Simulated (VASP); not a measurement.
# GaP (F-43m) in VASP: single point with PBE

Aim: the single point of GaP with PBE.

All numbers are computed with VASP 6.6.1; they aren't measurements. Logs are shortened: lines on timing, memory, paths and dates and some standing lists are left out, and cuts for length are marked.

### 1 The cell of the first run

The structure is cubic, space group F-43m (No. 216). Conventional cell: a = 5.506 Å, b = 5.506 Å, c = 5.506 Å, α = 90.00°, β = 90.00°, γ = 90.00°. Within 3.1 Å of Ga (site symmetry -43m) lie 4 P at 2.38 Å. P (site symmetry -43m) has 4 Ga at 2.38 Å within 3.1 Å.

### 2 Single point, PBE

File INCAR:

```
SYSTEM = GaP
ALGO = Normal ; EDIFF = 1E-6
ENCUT = 500 ; GGA = PE
GGA_COMPAT = .FALSE. ; ISIF = 2
ISMEAR = 0 ; LASPH = .TRUE.
LCHARG = .FALSE. ; LREAL = .FALSE.
LWAVE = .FALSE. ; NBANDS = 16
NELM = 120 ; PREC = Accurate
SIGMA = 0.02
```

File KPOINTS:

```
k-points
0
G
  8 8 8
  0 0 0
```

File POSCAR:

```
GaP
1.0
    0.0000000000      2.7529841030      2.7529841030
    2.7529841030      0.0000000000      2.7529841030
    2.7529841030      2.7529841030      0.0000000000
Ga P
1 1
Direct
    0.0000000000      0.0000000000      0.0000000000
    0.2500000000      0.2500000000      0.2500000000
```

Potentials or basis: VASP PAW PBE potentials, release 64 (Ga_d, P).

Started as:

```console
cat potpaw_PBE.64/Ga_d/POTCAR potpaw_PBE.64/P/POTCAR > POTCAR
mpirun -np 1 vasp_std > vasp.out
```

OUTCAR:

```text
SYSTEM = GaP
   EDIFF = 1E-6
   ENCUT = 500
   GGA = PE
   ISIF = 2
   ISMEAR = 0
   LASPH = .TRUE.
   LREAL = .FALSE.
   NELM = 120
   PREC = Accurate

 ion  position               nearest neighbor table
   1  0.000  0.000  0.000-   2 2.38   2 2.38   2 2.38   2 2.38
   2  0.250  0.250  0.250-   1 2.38   1 2.38   1 2.38   1 2.38

  LATTYP: Found a face centered cubic cell.
 ALAT       =     5.5059682060

  Lattice vectors:

 A1 = (   0.0000000000,   2.7529841030,   2.7529841030)
 A2 = (   2.7529841030,   0.0000000000,   2.7529841030)
 A3 = (   2.7529841030,   2.7529841030,   0.0000000000)

Analysis of symmetry for initial positions (statically):
=====================================================================
 Subroutine PRICEL returns:
 Original cell was already a primitive cell.

 Routine SETGRP: Setting up the symmetry group for a
 face centered cubic supercell.

 Subroutine GETGRP returns: Found 24 space group operations
 (whereof 24 operations were pure point group operations)
 out of a pool of 48 trial point group operations.

The static configuration has the point symmetry T_d .

Analysis of symmetry for dynamics (positions and initial velocities):
=====================================================================
 Subroutine PRICEL returns:
 Original cell was already a primitive cell.

 Routine SETGRP: Setting up the symmetry group for a
 face centered cubic supercell.

 Subroutine GETGRP returns: Found 24 space group operations
 (whereof 24 operations were pure point group operations)
 out of a pool of 48 trial point group operations.

The dynamic configuration has the point symmetry T_d .

 Subroutine INISYM returns: Found 24 space group operations
 (whereof 24 operations are pure point group operations),
 and found     1 'primitive' translations

----------------------------------------------------------------------------------------

                                     Primitive cell

  volume of cell :      41.7293

  direct lattice vectors                    reciprocal lattice vectors
     0.000000000  2.752984103  2.752984103    -0.181621100  0.181621100  0.181621100
     2.752984103  0.000000000  2.752984103     0.181621100 -0.181621100  0.181621100
     2.752984103  2.752984103  0.000000000     0.181621100  0.181621100 -0.181621100

  length of vectors
     3.893307455  3.893307455  3.893307455     0.314576972  0.314576972  0.314576972

  position of ions in fractional coordinates (direct lattice)
     0.000000000  0.000000000  0.000000000
     0.250000000  0.250000000  0.250000000

  ion indices of the primitive-cell ions
   primitive index   ion index
                 1           1
                 2           2

----------------------------------------------------------------------------------------

 KPOINTS: k-points

Automatic generation of k-mesh.
 Grid dimensions read from file:
 generate k-points for:    8    8    8

 Generating k-lattice:

  Cartesian coordinates                     Fractional coordinates (reciprocal lattice)
    -0.022702637  0.022702637  0.022702637     0.125000000  0.000000000  0.000000000
     0.022702637 -0.022702637  0.022702637     0.000000000  0.125000000  0.000000000
     0.022702637  0.022702637 -0.022702637     0.000000000  0.000000000  0.125000000

  Length of vectors
     0.039322122  0.039322122  0.039322122

  Shift w.r.t. Gamma in fractional coordinates (k-lattice)
     0.000000000  0.000000000  0.000000000

 Subroutine IBZKPT returns following result:
 ===========================================

 Found     29 irreducible k-points:

 Following reciprocal coordinates:
            Coordinates               Weight
  0.000000  0.000000  0.000000      1.000000
  0.125000  0.000000  0.000000      8.000000
  0.250000  0.000000  0.000000      8.000000
  0.375000  0.000000  0.000000      8.000000
  0.500000  0.000000  0.000000      4.000000
  0.125000  0.125000  0.000000      6.000000
[... 16 lines left out ...]
  0.500000  0.250000  0.125000     48.000000
 -0.375000  0.250000  0.125000     24.000000
 [... further k-points ...]
   k-points           NKPTS =     29   k-points in BZ     NKDIM =     29   number of bands    NBANDS=     16
   number of dos      NEDOS =    301   number of ions     NIONS =      2
   total plane-waves  NPLWV =  21952
   dimension x,y,z NGX =    28 NGY =   28 NGZ =   28
   dimension x,y,z NGXF=    56 NGYF=   56 NGZF=   56
   ions per type =               1   1
   NGX,Y,Z   is equivalent  to a cutoff of  11.96, 11.96, 11.96 a.u.
   NGXF,Y,Z  is equivalent  to a cutoff of  23.91, 23.91, 23.91 a.u.
 SYSTEM =  GaP
   PREC   = accura    normal or accurate (medium, high low for compatibility)
   ISTART =      0    job   : 0-new  1-cont  2-samecut
   ICHARG =      2    charge: 1-file 2-atom 10-const
   ISPIN  =      1    spin polarized calculation?
   LNONCOLLINEAR =      F non collinear calculations
   LSORBIT =      F    spin-orbit coupling
   LASPH  =      T    aspherical Exc in radial PAW
   ENCUT  =  500.0 eV  36.75 Ry    6.06 a.u.   7.10  7.10  7.10*2*pi/ulx,y,z
   NELM   =    120;   NELMIN=  2; NELMDL= -5     # of ELM steps
   EDIFF  = 0.1E-05   stopping-criterion for ELM
   LREAL  =      F    real-space projection
   EDIFFG = 0.1E-04   stopping-criterion for IOM
   NSW    =      0    number of steps for IOM
   IBRION =     -1    ionic relax: 0-MD 1-quasi-New 2-CG
   NFREE  =      0    steps in history (QN), initial steepest desc. (CG)
   ISIF   =      2    stress and relaxation
   ISYM   =      2    0-nonsym 1-usesym 2-fastsym
   POTIM  = 0.5000    time-step for ionic-motion
   TEBEG  =    0.0;   TEEND  =   0.0 temperature during run
   PSTRESS=    0.0 pullay stress
   NELECT =      18.0000    total number of electrons
   NUPDOWN=      -1.0000    fix difference up-down
   EMIN   =  10.00;   EMAX   =-10.00  energy-range for DOS
   EFERMI =   0.00;   METHOD = LEGACY
   ISMEAR =     0;   SIGMA  =   0.02  broadening in eV -4-tet -1-fermi 0-gaus
   EFERMI_NEDOS =   21; number of points for ismear=-14 and -15
   IALGO  =     38    algorithm
   IMIX   =      4    mixing-type and parameters
     AMIX     =   0.40;   BMIX     =  1.00
     AMIX_MAG =   1.60;   BMIX_MAG =  1.00
  volume/ion in A,a.u.               =      20.86       140.80
  Fermi-wavevector in a.u.,A,eV,Ry     =   1.236949  2.337496 20.817513  1.530044
  Thomas-Fermi vector in A             =   2.371537
   LORBIT       =      0    0 simple, 1 ext, 2 COOP (PROOUT), +10 PAW based schemes
   GGA     = PE    functional components
   LHFCALC =     F    Hartree Fock is set to
   AEXX    =    0.0000 exact exchange contribution
   IVDW    =     0    specifies the selected vdW correction
   LEPSILON=     F    determine dielectric tensor
   LRPA    =     F    only Hartree local field effects (RPA)
 non-spin polarized calculation
 Gauss-broadening in eV      SIGMA  =   0.02
  energy-cutoff  :      500.00
  volume of cell :       41.73
 maximum number of plane-waves:      1068
   NGX = 15   NGY = 15   NGZ = 15

 number of electron      18.0000009 magnetization

 Free energy of the ion-electron system (eV)
  ---------------------------------------------------
  ext. energy  EPLUGINS =         0.00000000
  ---------------------------------------------------
  free energy    TOTEN  =        -9.12545981 eV

  energy without entropy =       -9.12545981  energy(sigma->0) =       -9.12545981

 E-fermi :   4.5071     XC(G=0):  -9.6953

 val. band max:        4.3472016199   @ k =   0.0000   0.0000   0.0000
 cond. band min:       5.9232282880   @ k =   0.0000   0.0000   0.0000
 fundamental gap:      1.5760266680
 Fermi energy:         4.5071493091

 k-point     1 :       0.0000    0.0000    0.0000
  band No.  band energies     occupation
      1     -10.1558      2.00000
      2     -10.1558      2.00000
      3     -10.1558      2.00000
      4     -10.0651      2.00000
      5     -10.0651      2.00000
      6      -7.9203      2.00000
[... 8 lines left out ...]
     15      14.0921      0.00000
     16      14.0921      0.00000

 k-point     2 :       0.1250    0.0000    0.0000
  band No.  band energies     occupation
      1     -10.1676      2.00000
      2     -10.1516      2.00000
      3     -10.1516      2.00000
      4     -10.0651      2.00000
      5     -10.0651      2.00000
      6      -7.7260      2.00000
[... 8 lines left out ...]
     15      13.4865      0.00000
     16      13.9052      0.00000

 k-point     3 :       0.2500    0.0000    0.0000
  band No.  band energies     occupation
      1     -10.1940      2.00000
      2     -10.1425      2.00000
      3     -10.1425      2.00000
      4     -10.0639      2.00000
      5     -10.0639      2.00000
      6      -7.1757      2.00000
[... 8 lines left out ...]
     15      13.3024      0.00000
     16      14.1925      0.00000

 k-point     4 :       0.3750    0.0000    0.0000
  band No.  band energies     occupation
      1     -10.2182      2.00000
      2     -10.1355      2.00000
      3     -10.1355      2.00000
      4     -10.0606      2.00000
      5     -10.0606      2.00000
      6      -6.4129      2.00000
[... 8 lines left out ...]
     15      14.4577      0.00000
     16      14.4578      0.00000

 k-point     5 :       0.5000    0.0000    0.0000
  band No.  band energies     occupation
      1     -10.2277      2.00000
      2     -10.1333      2.00000
      3     -10.1333      2.00000
      4     -10.0584      2.00000
      5     -10.0584      2.00000
      6      -5.9524      2.00000
[... 8 lines left out ...]
     15      15.9358      0.00000
     16      15.9358      0.00000

 k-point     6 :       0.1250    0.1250    0.0000
  band No.  band energies     occupation
      1     -10.1755      2.00000
      2     -10.1475      2.00000
      3     -10.1475      2.00000
      4     -10.0687      2.00000
      5     -10.0622      2.00000
      6      -7.6613      2.00000
[... 8 lines left out ...]
     15      14.2590      0.00000
     16      14.3333      0.00000

 k-point     7 :       0.2500    0.1250    0.0000
  band No.  band energies     occupation
      1     -10.1965      2.00000
      2     -10.1398      2.00000
      3     -10.1380      2.00000
      4     -10.0714      2.00000
      5     -10.0595      2.00000
      6      -7.2281      2.00000
[... 8 lines left out ...]
     15      14.3289      0.00000
     16      15.3416      0.00000

 k-point     8 :       0.3750    0.1250    0.0000
  band No.  band energies     occupation
      1     -10.2176      2.00000
      2     -10.1338      2.00000
      3     -10.1301      2.00000
      4     -10.0698      2.00000
      5     -10.0570      2.00000
      6      -6.5180      2.00000
[... 8 lines left out ...]
     15      15.0836      0.00000
     16      15.1565      0.00000

 k-point     9 :       0.5000    0.1250    0.0000
  band No.  band energies     occupation
      1     -10.2291      2.00000
      2     -10.1312      2.00000
      3     -10.1274      2.00000
      4     -10.0645      2.00000
      5     -10.0573      2.00000
      6      -5.8747      2.00000
[... 8 lines left out ...]
     15      15.9372      0.00000
     16      16.1156      0.00000
[... 172 lines left out ...]
 k-point    19 :       0.5000    0.3750    0.0000
  band No.  band energies     occupation
      1     -10.2545      2.00000
      2     -10.1053      2.00000
      3     -10.1015      2.00000
      4     -10.0903      2.00000
      5     -10.0484      2.00000
      6      -5.2952      2.00000
[... 8 lines left out ...]
     15      16.2689      0.00000
     16      17.3583      0.00000

 k-point    20 :      -0.3750    0.3750    0.0000
  band No.  band energies     occupation
      1     -10.2471      2.00000
      2     -10.1142      2.00000
      3     -10.1051      2.00000
      4     -10.0820      2.00000
      5     -10.0540      2.00000
      6      -5.1311      2.00000
[... 8 lines left out ...]
     15      14.6962      0.00000
     16      18.7625      0.00000

 k-point    21 :       0.5000    0.5000    0.0000
  band No.  band energies     occupation
      1     -10.2618      2.00000
      2     -10.0970      2.00000
      3     -10.0970      2.00000
      4     -10.0965      2.00000
      5     -10.0455      2.00000
      6      -5.0938      2.00000
[... 8 lines left out ...]
     15      16.6773      0.00000
     16      17.2118      0.00000

 k-point    22 :       0.3750    0.2500    0.1250
  band No.  band energies     occupation
      1     -10.2152      2.00000
      2     -10.1317      2.00000
      3     -10.1281      2.00000
      4     -10.0745      2.00000
      5     -10.0569      2.00000
      6      -6.7070      2.00000
[... 8 lines left out ...]
     15      15.3489      0.00000
     16      16.5750      0.00000

 k-point    23 :       0.5000    0.2500    0.1250
  band No.  band energies     occupation
      1     -10.2291      2.00000
      2     -10.1283      2.00000
      3     -10.1199      2.00000
      4     -10.0726      2.00000
      5     -10.0570      2.00000
      6      -5.9899      2.00000
[... 8 lines left out ...]
     15      15.7261      0.00000
     16      17.0438      0.00000

 k-point    24 :      -0.3750    0.2500    0.1250
  band No.  band energies     occupation
      1     -10.2342      2.00000
      2     -10.1278      2.00000
      3     -10.1169      2.00000
      4     -10.0695      2.00000
      5     -10.0584      2.00000
      6      -5.5638      2.00000
[... 8 lines left out ...]
     15      16.2404      0.00000
     16      16.6814      0.00000

 [... further k-points ...]
[... 5 lines left out ...]
  --------------------------------------------------------------------------------------
  -------------------------------------------------------------------------------------
  Total       -0.0190793     -0.0190793     -0.0190793      0.0000000      0.0000000     -0.0000000
  in kB       -0.7325414     -0.7325414     -0.7325414      0.0000000      0.0000000     -0.0000000
  external PRESSURE =      -0.7325414 kB  Pullay stress =       0.0000000 kB

 VOLUME and BASIS-vectors are now :
 -----------------------------------------------------------------------------
  energy-cutoff  :      500.00
  volume of cell :       41.73
      direct lattice vectors                 reciprocal lattice vectors
     0.000000000  2.752984103  2.752984103    -0.181621100  0.181621100  0.181621100
     2.752984103  0.000000000  2.752984103     0.181621100 -0.181621100  0.181621100
     2.752984103  2.752984103  0.000000000     0.181621100  0.181621100 -0.181621100

 POSITION                                       TOTAL-FORCE (eV/Angst)
 -----------------------------------------------------------------------------------
      0.00000      0.00000      0.00000         0.000000      0.000000      0.000000
      1.37649      1.37649      1.37649        -0.000000     -0.000000     -0.000000
 -----------------------------------------------------------------------------------
    total drift:                                0.000001      0.000001      0.000001

  FREE ENERGIE OF THE ION-ELECTRON SYSTEM (eV)
  ---------------------------------------------------
  free  energy   TOTEN  =        -9.1254598079 eV

  energy  without entropy=       -9.1254598079  energy(sigma->0) =       -9.12545981
```

Wall time 8.8 s (1 thread of Intel Xeon 8481C, shared host); peak memory 0.16 GiB.

What came out:

```yaml
Free_energy: -9.1255 eV
Pressure: -0.1 GPa
Band_gap_on_the_k_mesh: 1.58 eV
```

Levels at points of the mesh, in eV from the valence-band top:
```
           k point  band 6  band 7  band 8  band 9  band 10  band 11  band 12  band 13
(0.00, 0.00, 0.00)  -12.27    0.00    0.00    0.00     1.58     3.90     3.90     3.90
(0.50, 0.00, 0.00)  -10.30   -6.46   -1.07   -1.07     1.58     4.73     4.73     8.22
(0.50, 0.50, 0.00)   -9.44   -6.61   -2.58   -2.58     1.72     1.85    10.37    10.37
```
